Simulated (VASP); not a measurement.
# Al2O3: single point with LDA

The system is Al2O3.

```
CELL_PARAMETERS angstrom
1.50084 0.86651 5.76671
-1.50084 0.86651 5.76671
0.00000 -1.73303 5.76671
ATOMIC_POSITIONS crystal
Al 0.80706 0.80706 0.80706
Al 0.30674 0.30674 0.30674
O 0.97183 0.97183 0.97183
O 0.41788 0.41788 0.41788
O 0.19350 0.19350 0.19350
```

| Item | Value |
| --- | --- |
| Program | VASP 6.6.1 |
| Task | single point |
| Functional | LDA |
| Potentials or basis | VASP PAW LDA potentials, release 64 (Al, O) |
| Cutoff | 520 eV |
| k mesh | 9 × 9 × 9 |
| Occupations | gaussian, width 0.01 eV |
| Spin | no spin polarisation |
| Dipole correction | no |
| Further INCAR settings | ALGO = Normal; EDIFF = 1e-06; NBANDS = 20 |

The pressure is -3.0 GPa and the largest force is 0.020 eV/Å. The band gap on the k mesh is 4.22 eV, direct.

Forces on the atoms (eV/Å):
```
Al   0.000  0.000 -0.020
Al   0.000  0.000  0.002
O    0.000  0.000 -0.002
O    0.000  0.000  0.013
O    0.000  0.000  0.006
```

Stress tensor (GPa, compression positive):
```
-2.57  0.00  0.00
 0.00 -2.57  0.00
 0.00  0.00 -3.95
```

Levels at points of the mesh, in eV from the valence-band top:
| k point | band 9 | band 10 | band 11 | band 12 | band 13 | band 14 | band 15 | band 16 |
| --- | --- | --- | --- | --- | --- | --- | --- | --- |
| (0.00, 0.00, 0.00) | -1.93 | -1.04 | -1.04 | 0.00 | 4.22 | 7.50 | 7.68 | 12.22 |

It took 3.4 min on 1 thread of AMD EPYC 7R13 Processor (Zen 3) (shared host), peak memory 0.23 GiB.

A k mesh can miss the band edges. A hybrid or GW would open this gap; LDA tends to underestimate it.
